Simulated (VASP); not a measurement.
# Sn (I4_1/amd) in VASP: notebook

Runs on Sn. Level: PBE. Tasks: single point.

Everything below comes from runs of VASP 6.6.1. Logs are shortened: lines on timing, memory, paths and dates and some standing lists are left out, and cuts for length are marked.

## Step 1: The cell of the first run

The structure is tetragonal, space group I4_1/amd (No. 141). The conventional cell has a = 4.660 Å, b = 4.660 Å, c = 6.296 Å, α = 90.00°, β = 90.00°, γ = 90.00°. Within 3.7 Å of Sn (site symmetry -4m2) lie 4 Sn at 2.81 Å.

## Step 2: Single point, PBE (z stretched by -3 % at fixed volume)

INCAR

```
  PREC = Accurate
  ENCUT = 520
  EDIFF = 1E-6
  ISMEAR = -1
  SIGMA = 0.03
  LREAL = F
  LASPH = T
  NELM = 100
  ALGO = Normal
  ISIF = 2
  LWAVE = F
  LCHARG = F
  GGA = PE
  NBANDS = 21
```

KPOINTS

```
Automatic mesh
0
Gamma
  9 9 9
```

POSCAR

```
Sn
1.0
    0.0000000000      3.2954075134      3.1482320000
    3.2954075134      0.0000000000      3.1482320000
    3.2954075134      3.2954075134      0.0000000000
Sn
2
Direct
    0.5000000000      0.5000000000      0.5000000000
    0.7500000000      0.7500000000      0.7500000000
```

Potentials or basis: VASP PAW PBE potentials, release 64 (Sn_d).

Command:

```
cat potpaw_PBE.64/Sn_d/POTCAR > POTCAR
mpirun -np 1 vasp_std > vasp.out
```

OUTCAR:

```text
PREC = Accurate
   ENCUT = 520
   EDIFF = 1E-6
   ISMEAR = -1
   LREAL = F
   LASPH = T
   NELM = 100
   ISIF = 2
   GGA = PE

 ion  position               nearest neighbor table
   1  0.500  0.500  0.500-   2 2.81   2 2.81   2 2.81   2 2.81
   2  0.750  0.750  0.750-   1 2.81   1 2.81   1 2.81   1 2.81

  LATTYP: Found a body centered tetragonal cell.
 ALAT       =     4.6604099990
 C/A-ratio  =     1.3510536630

  Lattice vectors:

 A1 = (   0.0000000000,  -3.2954075134,  -3.1482320000)
 A2 = (   0.0000000000,   3.2954075134,  -3.1482320000)
 A3 = (   3.2954075134,   0.0000000000,   3.1482320000)

Analysis of symmetry for initial positions (statically):
=====================================================================
 Subroutine PRICEL returns:
 Original cell was already a primitive cell.

 Routine SETGRP: Setting up the symmetry group for a
 body centered tetragonal supercell.

 Subroutine GETGRP returns: Found 16 space group operations
 (whereof  8 operations were pure point group operations)
 out of a pool of 16 trial point group operations.

The static configuration has the point symmetry D_2d.
 The point group associated with its full space group is D_4h.

Analysis of symmetry for dynamics (positions and initial velocities):
=====================================================================
 Subroutine PRICEL returns:
 Original cell was already a primitive cell.

 Routine SETGRP: Setting up the symmetry group for a
 body centered tetragonal supercell.

 Subroutine GETGRP returns: Found 16 space group operations
 (whereof  8 operations were pure point group operations)
 out of a pool of 16 trial point group operations.

The dynamic configuration has the point symmetry D_2d.
 The point group associated with its full space group is D_4h.

 Subroutine INISYM returns: Found 16 space group operations
 (whereof  8 operations are pure point group operations),
 and found     1 'primitive' translations

----------------------------------------------------------------------------------------

                                     Primitive cell

  volume of cell :      68.3778

  direct lattice vectors                    reciprocal lattice vectors
     0.000000000  3.295407513  3.148232000    -0.151726303  0.151726303  0.158819299
     3.295407513  0.000000000  3.148232000     0.151726303 -0.151726303  0.158819299
     3.295407513  3.295407513  0.000000000     0.151726303  0.151726303 -0.158819299

  length of vectors
     4.557529529  4.557529529  4.660409999     0.266955637  0.266955637  0.266955637

  position of ions in fractional coordinates (direct lattice)
     0.500000000  0.500000000  0.500000000
     0.750000000  0.750000000  0.750000000

  ion indices of the primitive-cell ions
   primitive index   ion index
                 1           1
                 2           2

----------------------------------------------------------------------------------------

 KPOINTS: Automatic mesh

Automatic generation of k-mesh.
 Grid dimensions read from file:
 generate k-points for:    9    9    9

 Generating k-lattice:

  Cartesian coordinates                     Fractional coordinates (reciprocal lattice)
    -0.016858478  0.016858478  0.017646589     0.111111111  0.000000000  0.000000000
     0.016858478 -0.016858478  0.017646589     0.000000000  0.111111111  0.000000000
     0.016858478  0.016858478 -0.017646589    -0.000000000 -0.000000000  0.111111111

  Length of vectors
     0.029661737  0.029661737  0.029661737

  Shift w.r.t. Gamma in fractional coordinates (k-lattice)
     0.000000000  0.000000000  0.000000000

 Subroutine IBZKPT returns following result:
 ===========================================

 Found     75 irreducible k-points:

 Following reciprocal coordinates:
            Coordinates               Weight
  0.000000  0.000000  0.000000      1.000000
  0.111111  0.000000  0.000000      8.000000
  0.222222  0.000000  0.000000      8.000000
  0.333333  0.000000  0.000000      8.000000
  0.444444  0.000000  0.000000      8.000000
  0.111111  0.111111  0.000000      2.000000
[... 16 lines left out ...]
 -0.333333  0.333333  0.000000      4.000000
  0.444444  0.444444  0.000000      2.000000
 [... further k-points ...]
   k-points           NKPTS =     75   k-points in BZ     NKDIM =     75   number of bands    NBANDS=     21
   number of dos      NEDOS =    301   number of ions     NIONS =      2
   total plane-waves  NPLWV =  46656
   dimension x,y,z NGX =    36 NGY =   36 NGZ =   36
   dimension x,y,z NGXF=    72 NGYF=   72 NGZF=   72
   ions per type =               2
   NGX,Y,Z   is equivalent  to a cutoff of  13.13, 13.13, 12.84 a.u.
   NGXF,Y,Z  is equivalent  to a cutoff of  26.26, 26.26, 25.68 a.u.
 SYSTEM =  unknown system
   PREC   = accura    normal or accurate (medium, high low for compatibility)
   ISTART =      0    job   : 0-new  1-cont  2-samecut
   ICHARG =      2    charge: 1-file 2-atom 10-const
   ISPIN  =      1    spin polarized calculation?
   LNONCOLLINEAR =      F non collinear calculations
   LSORBIT =      F    spin-orbit coupling
   LASPH  =      T    aspherical Exc in radial PAW
   ENCUT  =  520.0 eV  38.22 Ry    6.18 a.u.   8.47  8.47  8.67*2*pi/ulx,y,z
   NELM   =    100;   NELMIN=  2; NELMDL= -5     # of ELM steps
   EDIFF  = 0.1E-05   stopping-criterion for ELM
   LREAL  =      F    real-space projection
   EDIFFG = 0.1E-04   stopping-criterion for IOM
   NSW    =      0    number of steps for IOM
   IBRION =     -1    ionic relax: 0-MD 1-quasi-New 2-CG
   NFREE  =      0    steps in history (QN), initial steepest desc. (CG)
   ISIF   =      2    stress and relaxation
   ISYM   =      2    0-nonsym 1-usesym 2-fastsym
   POTIM  = 0.5000    time-step for ionic-motion
   TEBEG  =    0.0;   TEEND  =   0.0 temperature during run
   PSTRESS=    0.0 pullay stress
   NELECT =      28.0000    total number of electrons
   NUPDOWN=      -1.0000    fix difference up-down
   EMIN   =  10.00;   EMAX   =-10.00  energy-range for DOS
   EFERMI =   0.00;   METHOD = LEGACY
   ISMEAR =    -1;   SIGMA  =   0.03  broadening in eV -4-tet -1-fermi 0-gaus
   EFERMI_NEDOS =   21; number of points for ismear=-14 and -15
   IALGO  =     38    algorithm
   IMIX   =      4    mixing-type and parameters
     AMIX     =   0.40;   BMIX     =  1.00
     AMIX_MAG =   1.60;   BMIX_MAG =  1.00
  volume/ion in A,a.u.               =      34.19       230.72
  Fermi-wavevector in a.u.,A,eV,Ry     =   1.215689  2.297319 20.108049  1.477900
  Thomas-Fermi vector in A             =   2.351068
   LORBIT       =      0    0 simple, 1 ext, 2 COOP (PROOUT), +10 PAW based schemes
   GGA     = PE    functional components
   LHFCALC =     F    Hartree Fock is set to
   AEXX    =    0.0000 exact exchange contribution
   IVDW    =     0    specifies the selected vdW correction
   LEPSILON=     F    determine dielectric tensor
   LRPA    =     F    only Hartree local field effects (RPA)
 non-spin polarized calculation
  energy-cutoff  :      520.00
  volume of cell :       68.38
 maximum number of plane-waves:      1875
 NGX is ok and might be reduce to    36
   NGX = 17   NGY = 17   NGZ = 17

 number of electron      27.9999992 magnetization

 Free energy of the ion-electron system (eV)
  ---------------------------------------------------
  ext. energy  EPLUGINS =         0.00000000
  ---------------------------------------------------
  free energy    TOTEN  =        -7.63127130 eV

  energy without entropy =       -7.63019916  energy(sigma->0) =       -7.63073523

 E-fermi :   5.6151     XC(G=0):  -8.8744

 val. band max:        5.5858886507   @ k =   0.1111   0.0000   0.0000
 cond. band min:       5.6213051065   @ k =   0.4444   0.0000   0.0000
 fundamental gap:      0.0354164557
 Fermi energy:         5.6150573167

 k-point     1 :       0.0000    0.0000    0.0000
  band No.  band energies     occupation
      1     -16.0594      2.00000
      2     -16.0410      2.00000
      3     -16.0410      2.00000
      4     -15.9913      2.00000
      5     -15.9843      2.00000
      6     -15.6904      2.00000
[... 13 lines left out ...]
     20      13.2363      0.00000
     21      13.7121      0.00000

 k-point     2 :       0.1111    0.0000    0.0000
  band No.  band energies     occupation
      1     -16.0645      2.00000
      2     -16.0501      2.00000
      3     -16.0423      2.00000
      4     -15.9779      2.00000
      5     -15.9721      2.00000
      6     -15.7079      2.00000
[... 13 lines left out ...]
     20      12.5677      0.00000
     21      12.9177      0.00000

 k-point     3 :       0.2222    0.0000    0.0000
  band No.  band energies     occupation
      1     -16.0771      2.00000
      2     -16.0628      2.00000
      3     -16.0372      2.00000
      4     -15.9550      2.00000
      5     -15.9506      2.00000
      6     -15.7294      2.00000
[... 13 lines left out ...]
     20      12.3614      0.00000
     21      12.6549      0.00000

 k-point     4 :       0.3333    0.0000    0.0000
  band No.  band energies     occupation
      1     -16.0872      2.00000
      2     -16.0703      2.00000
      3     -16.0290      2.00000
      4     -15.9373      2.00000
      5     -15.9340      2.00000
      6     -15.7444      2.00000
[... 13 lines left out ...]
     20      12.9989      0.00000
     21      13.0043      0.00000

 k-point     5 :       0.4444    0.0000    0.0000
  band No.  band energies     occupation
      1     -16.0920      2.00000
      2     -16.0732      2.00000
      3     -16.0231      2.00000
      4     -15.9290      2.00000
      5     -15.9263      2.00000
      6     -15.7512      2.00000
[... 13 lines left out ...]
     20      14.0434      0.00000
     21      14.2147      0.00000
[... 382 lines left out ...]
     20      15.2536      0.00000
     21      15.3137      0.00000

 k-point    22 :      -0.4444    0.3333    0.0000
  band No.  band energies     occupation
      1     -16.1125      2.00000
      2     -16.0860      2.00000
      3     -15.9581      2.00000
      4     -15.8674      2.00000
      5     -15.8575      2.00000
      6     -15.8388      2.00000
[... 13 lines left out ...]
     20      14.1456      0.00000
     21      16.2424      0.00000

 k-point    23 :      -0.3333    0.3333    0.0000
  band No.  band energies     occupation
      1     -16.1221      2.00000
      2     -16.0877      2.00000
      3     -15.9529      2.00000
      4     -15.8816      2.00000
      5     -15.8547      2.00000
      6     -15.8185      2.00000
[... 13 lines left out ...]
     20      12.9220      0.00000
     21      16.7487      0.00000

 k-point    24 :       0.4444    0.4444    0.0000
  band No.  band energies     occupation
      1     -16.0848      2.00000
      2     -16.0848      2.00000
      3     -15.9792      2.00000
      4     -15.9181      2.00000
      5     -15.8533      2.00000
      6     -15.7964      2.00000
[... 13 lines left out ...]
     20      15.6129      0.00000
     21      15.6838      0.00000

 [... further k-points ...]
[... 5 lines left out ...]
  --------------------------------------------------------------------------------------
  -------------------------------------------------------------------------------------
  Total        1.1669112      1.1669112      1.6842318      0.0000000      0.0000000      0.0000000
  in kB       27.3421974     27.3421974     39.4636702      0.0000000      0.0000000      0.0000000
  external PRESSURE =      31.3826883 kB  Pullay stress =       0.0000000 kB

 VOLUME and BASIS-vectors are now :
 -----------------------------------------------------------------------------
  energy-cutoff  :      520.00
  volume of cell :       68.38
      direct lattice vectors                 reciprocal lattice vectors
     0.000000000  3.295407513  3.148232000    -0.151726303  0.151726303  0.158819299
     3.295407513  0.000000000  3.148232000     0.151726303 -0.151726303  0.158819299
     3.295407513  3.295407513  0.000000000     0.151726303  0.151726303 -0.158819299

 POSITION                                       TOTAL-FORCE (eV/Angst)
 -----------------------------------------------------------------------------------
      3.29541      3.29541      3.14823         0.000000      0.000000     -0.000000
      4.94311      4.94311      4.72235        -0.000000     -0.000000      0.000000
 -----------------------------------------------------------------------------------
    total drift:                                0.000000      0.000000      0.000000

  FREE ENERGIE OF THE ION-ELECTRON SYSTEM (eV)
  ---------------------------------------------------
  free  energy   TOTEN  =        -7.6312713001 eV

  energy  without entropy=       -7.6301991623  energy(sigma->0) =       -7.63073523
```

Run time: 66 s. Hardware: 1 thread of Intel Xeon Platinum 8488C (Sapphire Rapids), shared host; peak memory 0.24 GiB.

What came out:

```yaml
Free_energy: -7.6313 eV
Pressure: 3.1 GPa
Band_gap_on_the_k_mesh: zero (filled and empty bands overlap)
```

Stress tensor (GPa, compression positive):
```
2.73 0.00 0.00
0.00 2.73 0.00
0.00 0.00 3.95
```

Caveat: spin-orbit coupling is left out, which moves the levels of the heavy elements.

## Step 3: Single point, PBE (zz strain of -3 %)

INCAR

```
SYSTEM = Sn
  PREC = Accurate
  ENCUT = 520
  EDIFF = 1E-7
  ISMEAR = -1
  SIGMA = 0.03
  LREAL = .False.
  LASPH = .True.
  NELM = 60
  ALGO = Normal
  ISIF = 2
  LWAVE = .False.
  LCHARG = .False.
  GGA = PE
  NBANDS = 21
```

KPOINTS

```
Automatic mesh
0
Gamma
  9 9 9
  0 0 0
```

POSCAR

```
Sn
1.0
    0.0000000000      3.2456000000      3.1482320000
    3.2456000000      0.0000000000      3.1482320000
    3.2456000000      3.2456000000      0.0000000000
Sn
2
Direct
    0.5000000000      0.5000000000      0.5000000000
    0.7500000000      0.7500000000      0.7500000000
```

Potentials or basis: VASP PAW PBE potentials, release 64 (Sn_d).

Command:

```
cat potpaw_PBE.64/Sn_d/POTCAR > POTCAR
mpirun -np 1 vasp_std > vasp.out
```

It took 51 s on 1 thread of AMD EPYC 9R45 (Zen 5), shared host; peak memory 0.22 GiB.

It converged, with:

| Quantity | Value |
| --- | --- |
| Free energy | -7.5848 eV |
| Pressure | 4.8 GPa |

Stress tensor (GPa, compression positive):
```
4.49 0.00 0.00
0.00 4.49 0.00
0.00 0.00 5.35
```

Levels at points of the mesh, in eV from the Fermi level:
| k point | band 11 | band 12 | band 13 | band 14 | band 15 | band 16 | band 17 | band 18 |
| --- | --- | --- | --- | --- | --- | --- | --- | --- |
| (0.00, 0.00, 0.00) | -10.82 | -0.45 | 0.01 | 0.01 | 0.21 | 2.07 | 2.19 | 2.19 |

Caveat: the cell differs from its parent crystal (zz strain of -3 %); spin-orbit coupling is left out, which moves the levels of the heavy elements.
